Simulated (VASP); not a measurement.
# C (P-1) in VASP: notebook

C is run at these levels: LDA; tasks: single point.

Program: VASP 6.6.1. These are calculated values, not measurements. Logs are shortened: lines on timing, memory, paths and dates and some standing lists are left out, and cuts for length are marked.

## 1. The cell of the first run

The typed cell holds 2 atoms: a = 3.635 Å, b = 3.635 Å, c = 3.635 Å, α = 39.49°, β = 39.49°, γ = 39.49°.

## 2. Single point, LDA (atom 1 (C) moved by (+0.150, +0.150) A along [1 1 0] and z)

File INCAR:

```
SYSTEM = C
  ALGO = Normal
  EDIFF = 1E-7
  ENCUT = 520
  ISIF = 2
  ISMEAR = 0
  LASPH = .True.
  LCHARG = .False.
  LREAL = .False.
  LWAVE = .False.
  NBANDS = 11
  NELM = 100
  PREC = Accurate
  SIGMA = 0.05
```

File KPOINTS:

```
k-points
0
Gamma
  12 12 12
  0 0 0
```

File POSCAR:

```
C
1.0
    1.2280263465      0.7090013417      3.3470108394
   -1.2280263465      0.7090013417      3.3470108394
    0.0000000000     -1.4180026834      3.3470108394
C
2
Direct
    0.2470574614      0.1606863364      0.1290723104
    0.8360000000      0.8360000000      0.8360000000
```

Potentials or basis: VASP PAW LDA potentials, release 64 (C).

Started as:

```sh
cat potpaw_LDA.64/C/POTCAR > POTCAR
mpirun -np 1 vasp_std > vasp.out
```

OUTCAR:

```text
SYSTEM = C
   EDIFF = 1E-7
   ENCUT = 520
   ISIF = 2
   ISMEAR = 0
   LASPH = .True.
   LREAL = .False.
   NELM = 100
   PREC = Accurate

 ion  position               nearest neighbor table
   1  0.247  0.161  0.129-   2 1.28   2 1.47   2 1.53
   2  0.836  0.836  0.836-   1 1.28   1 1.47   1 1.53

  LATTYP: Found a trigonal (rhomboedric) cell.
 ALAT       =     3.6349983727
 COS(alpha) =     0.7717362630

  Lattice vectors:

 A1 = (   1.2280263465,   0.7090013417,   3.3470108394)
 A2 = (  -1.2280263465,   0.7090013417,   3.3470108394)
 A3 = (   0.0000000000,  -1.4180026834,   3.3470108394)

Analysis of symmetry for initial positions (statically):
=====================================================================
 Subroutine PRICEL returns:
 Original cell was already a primitive cell.

 Routine SETGRP: Setting up the symmetry group for a
 trigonal (rhombohedral) supercell.

 Subroutine GETGRP returns: Found  2 space group operations
 (whereof  1 operations were pure point group operations)
 out of a pool of 12 trial point group operations.

The static configuration has the point symmetry C_1 .
 The point group associated with its full space group is S_2 .

Analysis of symmetry for dynamics (positions and initial velocities):
=====================================================================
 Subroutine PRICEL returns:
 Original cell was already a primitive cell.

 Routine SETGRP: Setting up the symmetry group for a
 trigonal (rhombohedral) supercell.

 Subroutine GETGRP returns: Found  2 space group operations
 (whereof  1 operations were pure point group operations)
 out of a pool of 12 trial point group operations.

The dynamic configuration has the point symmetry C_1 .
 The point group associated with its full space group is S_2 .

 Subroutine INISYM returns: Found  2 space group operations
 (whereof  1 operations are pure point group operations),
 and found     1 'primitive' translations

----------------------------------------------------------------------------------------

                                     Primitive cell

  volume of cell :      17.4849

  direct lattice vectors                    reciprocal lattice vectors
     1.228026347  0.709001342  3.347010839     0.407157388  0.235072428  0.099591352
    -1.228026347  0.709001342  3.347010839    -0.407157388  0.235072428  0.099591352
     0.000000000 -1.418002683  3.347010839     0.000000000 -0.470144855  0.099591352

  length of vectors
     3.634998373  3.634998373  3.634998373     0.480577384  0.480577384  0.480577384

  position of ions in fractional coordinates (direct lattice)
     0.247057461  0.160686336  0.129072310
     0.836000000  0.836000000  0.836000000

  ion indices of the primitive-cell ions
   primitive index   ion index
                 1           1
                 2           2

----------------------------------------------------------------------------------------

 KPOINTS: k-points

Automatic generation of k-mesh.
 Grid dimensions read from file:
 generate k-points for:   12   12   12

 Generating k-lattice:

  Cartesian coordinates                     Fractional coordinates (reciprocal lattice)
     0.033929782  0.019589369  0.008299279     0.083333333  0.000000000  0.000000000
    -0.033929782  0.019589369  0.008299279     0.000000000  0.083333333  0.000000000
     0.000000000 -0.039178738  0.008299279     0.000000000  0.000000000  0.083333333

  Length of vectors
     0.040048115  0.040048115  0.040048115

  Shift w.r.t. Gamma in fractional coordinates (k-lattice)
     0.000000000  0.000000000  0.000000000

 Subroutine IBZKPT returns following result:
 ===========================================

 Found    868 irreducible k-points:

 Following reciprocal coordinates:
            Coordinates               Weight
  0.000000  0.000000  0.000000      1.000000
  0.083333 -0.000000  0.000000      2.000000
 -0.000000  0.083333  0.000000      2.000000
  0.000000  0.000000  0.083333      2.000000
  0.166667 -0.000000  0.000000      2.000000
 -0.000000  0.166667  0.000000      2.000000
[... 16 lines left out ...]
  0.166667  0.083333  0.000000      2.000000
 -0.166667  0.000000 -0.083333      2.000000
 [... further k-points ...]
   k-points           NKPTS =    868   k-points in BZ     NKDIM =    868   number of bands    NBANDS=     11
   number of dos      NEDOS =    301   number of ions     NIONS =      2
   total plane-waves  NPLWV =  21952
   dimension x,y,z NGX =    28 NGY =   28 NGZ =   28
   dimension x,y,z NGXF=    56 NGYF=   56 NGZF=   56
   ions per type =               2
   NGX,Y,Z   is equivalent  to a cutoff of  12.81, 12.81, 12.81 a.u.
   NGXF,Y,Z  is equivalent  to a cutoff of  25.61, 25.61, 25.61 a.u.
 SYSTEM =  C
   PREC   = accura    normal or accurate (medium, high low for compatibility)
   ISTART =      0    job   : 0-new  1-cont  2-samecut
   ICHARG =      2    charge: 1-file 2-atom 10-const
   ISPIN  =      1    spin polarized calculation?
   LNONCOLLINEAR =      F non collinear calculations
   LSORBIT =      F    spin-orbit coupling
   LASPH  =      T    aspherical Exc in radial PAW
   ENCUT  =  520.0 eV  38.22 Ry    6.18 a.u.   6.76  6.76  6.76*2*pi/ulx,y,z
   NELM   =    100;   NELMIN=  2; NELMDL= -5     # of ELM steps
   EDIFF  = 0.1E-06   stopping-criterion for ELM
   LREAL  =      F    real-space projection
   EDIFFG = 0.1E-05   stopping-criterion for IOM
   NSW    =      0    number of steps for IOM
   IBRION =     -1    ionic relax: 0-MD 1-quasi-New 2-CG
   NFREE  =      0    steps in history (QN), initial steepest desc. (CG)
   ISIF   =      2    stress and relaxation
   ISYM   =      2    0-nonsym 1-usesym 2-fastsym
   POTIM  = 0.5000    time-step for ionic-motion
   TEBEG  =    0.0;   TEEND  =   0.0 temperature during run
   PSTRESS=    0.0 pullay stress
   NELECT =       8.0000    total number of electrons
   NUPDOWN=      -1.0000    fix difference up-down
   EMIN   =  10.00;   EMAX   =-10.00  energy-range for DOS
   EFERMI =   0.00;   METHOD = LEGACY
   ISMEAR =     0;   SIGMA  =   0.05  broadening in eV -4-tet -1-fermi 0-gaus
   EFERMI_NEDOS =   21; number of points for ismear=-14 and -15
   IALGO  =     38    algorithm
   IMIX   =      4    mixing-type and parameters
     AMIX     =   0.40;   BMIX     =  1.00
     AMIX_MAG =   1.60;   BMIX_MAG =  1.00
  volume/ion in A,a.u.               =       8.74        59.00
  Fermi-wavevector in a.u.,A,eV,Ry     =   1.261490  2.383870 21.651724  1.591357
  Thomas-Fermi vector in A             =   2.394946
   LORBIT       =      0    0 simple, 1 ext, 2 COOP (PROOUT), +10 PAW based schemes
   GGA     = CA    functional components
   LHFCALC =     F    Hartree Fock is set to
   AEXX    =    0.0000 exact exchange contribution
   IVDW    =     0    specifies the selected vdW correction
   LEPSILON=     F    determine dielectric tensor
   LRPA    =     F    only Hartree local field effects (RPA)
 non-spin polarized calculation
 Gauss-broadening in eV      SIGMA  =   0.05
  energy-cutoff  :      520.00
  volume of cell :       17.48
 maximum number of plane-waves:       483
   NGX = 13   NGY = 13   NGZ = 13

 number of electron       8.0000000 magnetization

 Free energy of the ion-electron system (eV)
  ---------------------------------------------------
  ext. energy  EPLUGINS =         0.00000000
  ---------------------------------------------------
  free energy    TOTEN  =       -19.48491714 eV

  energy without entropy =      -19.48478538  energy(sigma->0) =      -19.48485126

 E-fermi :   4.1863     XC(G=0): -10.7861

 val. band max:        4.1778575193   @ k =   0.0000  -0.4167   0.4167
 cond. band min:       4.2661538481   @ k =   0.0833  -0.4167  -0.4167
 fundamental gap:      0.0882963288
 Fermi energy:         4.1862849971

 k-point     1 :       0.0000    0.0000    0.0000
  band No.  band energies     occupation
      1     -14.9000      2.00000
      2      -2.0083      2.00000
      3      -0.3309      2.00000
      4       4.0771      1.99798
      5       8.3160      0.00000
      6      10.1632      0.00000
      7      15.3975      0.00000
      8      16.3805      0.00000
      9      18.3912      0.00000
     10      27.0609      0.00000
     11      29.0860      0.00000

 k-point     2 :       0.0833   -0.0000    0.0000
  band No.  band energies     occupation
      1     -14.7371      2.00000
      2      -1.8395      2.00000
      3      -0.7651      2.00000
      4       3.4061      2.00000
      5       8.5319      0.00000
      6      11.1424      0.00000
      7      15.1890      0.00000
      8      15.7132      0.00000
      9      18.6658      0.00000
     10      27.7131      0.00000
     11      28.8571      0.00000

 k-point     3 :      -0.0000    0.0833    0.0000
  band No.  band energies     occupation
      1     -14.7330      2.00000
      2      -1.8453      2.00000
      3      -0.6837      2.00000
      4       3.3930      2.00000
      5       8.5322      0.00000
      6      10.4210      0.00000
      7      15.8179      0.00000
      8      16.1314      0.00000
      9      18.5271      0.00000
     10      27.4325      0.00000
     11      28.0099      0.00000
[... 267 lines left out ...]
 k-point    23 :       0.1667    0.0833    0.0000
  band No.  band energies     occupation
      1     -14.3921      2.00000
      2      -1.6850      2.00000
      3      -1.2892      2.00000
      4       2.1142      2.00000
      5       9.1533      0.00000
      6      12.1413      0.00000
      7      14.7715      0.00000
      8      15.6580      0.00000
      9      19.1596      0.00000
     10      26.0206      0.00000
     11      28.6381      0.00000

 k-point    24 :      -0.1667    0.0000   -0.0833
  band No.  band energies     occupation
      1     -14.3972      2.00000
      2      -1.7306      2.00000
      3      -1.3957      2.00000
      4       2.4544      2.00000
      5       9.1696      0.00000
      6      11.7887      0.00000
      7      14.6228      0.00000
      8      15.8656      0.00000
      9      19.1221      0.00000
     10      26.4486      0.00000
     11      28.6011      0.00000

 [... further k-points ...]

------------------------ aborting loop because EDIFF is reached ----------------------------------------

  FORCE on cell =-STRESS in cart. coord.  units (eV):
  Direction    XX          YY          ZZ          XY          YZ          ZX
  --------------------------------------------------------------------------------------
  -------------------------------------------------------------------------------------
  Total        2.7936351     -0.0753165     -0.1724020      1.6855694     -0.5520492     -0.6957873
  in kB      255.9865530     -6.9014045    -15.7975535    154.4522035    -50.5854074    -63.7564274
  external PRESSURE =      77.7625317 kB  Pullay stress =       0.0000000 kB

 VOLUME and BASIS-vectors are now :
 -----------------------------------------------------------------------------
  energy-cutoff  :      520.00
  volume of cell :       17.48
      direct lattice vectors                 reciprocal lattice vectors
     1.228026347  0.709001342  3.347010839     0.407157388  0.235072428  0.099591352
    -1.228026347  0.709001342  3.347010839    -0.407157388  0.235072428  0.099591352
     0.000000000 -1.418002683  3.347010839     0.000000000 -0.470144855  0.099591352

 POSITION                                       TOTAL-FORCE (eV/Angst)
 -----------------------------------------------------------------------------------
      0.10607      0.10607      1.79673        -7.226674     -5.707158     -1.417661
      0.00000      0.00000      8.39430         7.226674      5.707158      1.417661
 -----------------------------------------------------------------------------------
    total drift:                               -0.000000     -0.000001     -0.000002

  FREE ENERGIE OF THE ION-ELECTRON SYSTEM (eV)
  ---------------------------------------------------
  free  energy   TOTEN  =       -19.4849171358 eV

  energy  without entropy=      -19.4847853837  energy(sigma->0) =      -19.48485126
```

Run time: 99 s. Hardware: 1 thread of Intel Xeon 6975P-C (Granite Rapids), shared host; peak memory 0.24 GiB.

What came out:

- Free energy: -19.4849 eV
- Pressure: 7.8 GPa
- Largest force: 9.317 eV/Å
- Band gap on the k mesh: zero (bands 4 and 5 overlap by 0.06 eV)

Forces in eV/Å, atoms in the order of the input:
```
C   -7.227 -5.707 -1.418
C    7.227  5.707  1.418
```

Caveat: the cell differs from its parent crystal (atom 1 (C) moved by (+0.150, +0.150) A along [1 1 0] and z); the stress differs along the axes, from -2 to 26 GPa; forces of over 1 eV/Å act on the atoms, so gaps and moduli don't describe the material at rest.

## 3. Single point, LDA (atom 1 (C) moved by (-0.150, +0.000) A along [1 1 0] and z)

File INCAR:

```
PREC = Accurate ; ENCUT = 520
EDIFF = 1E-6 ; ISMEAR = 0
SIGMA = 0.05 ; LREAL = F
LASPH = T ; NELM = 100
ALGO = Normal ; ISIF = 2
LWAVE = F ; LCHARG = F
GGA = CA ; NBANDS = 11
```

File KPOINTS:

```
regular mesh
0
Gamma
  12 12 12
```

Changes to POSCAR since step 2:

```diff
@@ -8,3 +8,3 @@
 Direct
-    0.2470574614      0.1606863364      0.1290723104
+    0.0958812413      0.1822523664      0.2138663923
     0.8360000000      0.8360000000      0.8360000000
```

Potentials or basis: VASP PAW LDA potentials, release 64 (C).

Started as:

```sh
cat potpaw_LDA.64/C/POTCAR > POTCAR
mpirun -np 1 vasp_std > vasp.out
```

It took 93 s on 1 thread of Intel Xeon 6975P-C (Granite Rapids), shared host; peak memory 0.23 GiB.

It converged, with:

```
Free energy   : -19.6420 eV
Pressure      : 5.8 GPa
Largest force : 7.194 eV/Å
```

Forces in eV/Å, atoms in the order of the input:
```
C    4.219  5.774  0.782
C   -4.219 -5.774 -0.782
```

Stress tensor (GPa, compression positive):
```
 -3.79 -10.28  -2.04
-10.28  21.93  -2.78
 -2.04  -2.78  -0.75
```

Caveat: the cell differs from its parent crystal (atom 1 (C) moved by (-0.150, +0.000) A along [1 1 0] and z); the stress differs along the axes, from -4 to 22 GPa; forces of over 1 eV/Å act on the atoms, so gaps and moduli don't describe the material at rest.

## 4. Single point, LDA (atom 1 (C) moved by (-0.150, -0.150) A along [1 1 0] and z)

File INCAR:

```
ALGO = Normal
EDIFF = 1E-6
ENCUT = 520
ISIF = 2
ISMEAR = 0
LASPH = True
LCHARG = False
LREAL = False
LWAVE = False
NBANDS = 11
NELM = 60
PREC = Accurate
SIGMA = 0.05
```

File KPOINTS:

```
k-points
0
Gamma
  12 12 12
```

Changes to POSCAR since step 3:

```diff
@@ -8,3 +8,3 @@
 Direct
-    0.0958812413      0.1822523664      0.2138663923
+    0.0809425386      0.1673136636      0.1989276896
     0.8360000000      0.8360000000      0.8360000000
```

Started as:

```sh
cat potpaw_LDA.64/C/POTCAR > POTCAR
mpirun -np 1 vasp_std > vasp.out
```

Run time: 84 s. Hardware: 1 thread of Intel Xeon 6975P-C (Granite Rapids), shared host; peak memory 0.24 GiB.

Results (log left out):

* Free energy: -19.3561 eV
* Pressure: 2.6 GPa
* Largest force: 7.231 eV/Å

Forces on the atoms (eV/Å):
```
C    3.893  5.282  3.039
C   -3.893 -5.282 -3.039
```

Stress tensor (GPa, compression positive):
```
-2.46 -7.70 -7.13
-7.70 17.61 -9.71
-7.13 -9.71 -7.28
```

Caveat: the cell differs from its parent crystal (atom 1 (C) moved by (-0.150, -0.150) A along [1 1 0] and z); the stress differs along the axes, from -7 to 18 GPa; forces of over 1 eV/Å act on the atoms, so gaps and moduli don't describe the material at rest.

## 5. Overview

| cell | pressure (GPa) | largest force (eV/Å) |
| --- | --- | --- |
| as given, atomic positions A | 7.8 | 9.32 |
| as given, atomic positions B | 5.8 | 7.19 |
| as given, atomic positions C | 2.6 | 7.23 |

Alike in all rows: task single point; level LDA; potentials or basis VASP PAW LDA potentials, release 64 (C); no spin polarisation; k mesh 12 × 12 × 12; cutoff (eV) 520; smearing gaussian 0.05 eV.

Caveats: forces of over 1 eV/Å act on the atoms, so gaps and moduli don't describe the material at rest; the stress differs along the axes, from -2 to 26 GPa (at least some runs); the stress differs along the axes, from -4 to 22 GPa (at least some runs); the stress differs along the axes, from -7 to 18 GPa (at least some runs).

Total energies depend on the potentials used, so only differences within one code and one set of settings carry meaning.

The gap in the log of VASP goes by the Fermi energy; the results here count the filled bands.